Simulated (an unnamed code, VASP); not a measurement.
# Two plane-wave programs on Ge

POSCAR

```
Ge
1.0
    0.0000000000      0.0000000000     -2.6462165267
    2.7735418769      0.0000000000      0.0000000000
    0.0000000000     -5.1009774123      0.0000000000
Ge
2
Direct
    0.0000000000      0.4459175283      0.0000000000
    0.0000000000      0.0540824717      0.5000000000
```

Contents of INCAR.step1:

```
SYSTEM = Ge
  PREC = Accurate
  ENCUT = 520
  ISMEAR = 0
  SIGMA = 0.15
  LREAL = .False.
  LASPH = .True.
  NELM = 60
  NBANDS = 21
  GGA = PE
  ALGO = Normal
  EDIFF = 1E-4
  LWAVE = .True.
  LCHARG = .False.
```

File INCAR.step2:

```
SYSTEM = Ge
  PREC = Accurate
  ENCUT = 520
  EDIFF = 1E-7
  ISMEAR = 0
  SIGMA = 0.15
  LREAL = .False.
  LASPH = .True.
  NELM = 60
  ALGO = Normal
  ISIF = 2
  LWAVE = .False.
  LCHARG = .True.
  METAGGA = R2SCAN
  LMIXTAU = .True.
  LELF = .True.
  LVHAR = .True.
  NBANDS = 21
  ISTART = 1
```

File KPOINTS:

```
Automatic mesh
0
Gamma
  22 22 12
  0 0 0
```

Input for the unnamed code:

```yaml
crystal:
  lattice:
    - [0.0, 0.0, -2.6462165267]
    - [2.7735418769, 0.0, 0.0]
    - [0.0, -5.1009774123, 0.0]
  atoms:
    - { symbol: Ge, position: [0.0, 0.4459175283, 0.0] }
    - { symbol: Ge, position: [0.0, 0.0540824717, 0.5] }
basis:
  ecutwfc: 500
kpoints:
  mp_grid: { grid: [22, 22, 12] }
hamiltonian:
  xc: r2scan
scf:
  occupations: { method: gaussian, width: 0.15 }
output:
  forces: true
  stress: true
  eigenvalues: true
```

Change from the starting cell: mode 1 (-45.9 1/cm) frozen in, largest displacement +0.150 Å.

Alike in both runs: task single point; functional r2SCAN; k mesh 22 × 22 × 12; occupations gaussian, width 0.15 eV; no spin polarisation.

|  | VASP | unnamed code |
| --- | --- | --- |
| version | VASP 6.6.1 | unnamed code |
| potentials or method | VASP PAW PBE potentials, release 64 (Ge_d) | scalar-relativistic, plane waves, PAW |
| plane-wave cutoff (eV) | 520 | 500 |
| valence electrons in the cell | 28 | 28 |

```csv
,VASP,unnamed code,unnamed code less VASP
gap on the k mesh at the Fermi level (eV),none,none,-
pressure (GPa),0.2,0.3,+0.15
"traceless stress, the component that is largest in VASP (GPa)",0.52,0.55,+0.030
rms of the force components (eV/Å),0.036,0.036,+0.0007
```

VASP's potentials were made for PBE, not for r2SCAN. Atom by atom the forces differ by 0.001 eV/Å (rms over components). A gap of «none» marks a metal or a gap that the smearing closes. With one functional, cell and mesh, what is left measures potentials, basis and numerics.

Time and hardware:

- unnamed code: 47 s of wall time on 2 threads of an Arm Neoverse V1, started by `dft run input.yaml --threads 2 --pin off --max-ram 5120MiB --backend cpu --events-out ev --progress --plain --runs-dir out`.

Each time is that of a single run on a shared host, so it is rough. A run may also have computed things that aren't shown. The unnamed code was a development build. These times show the scale of the cost.
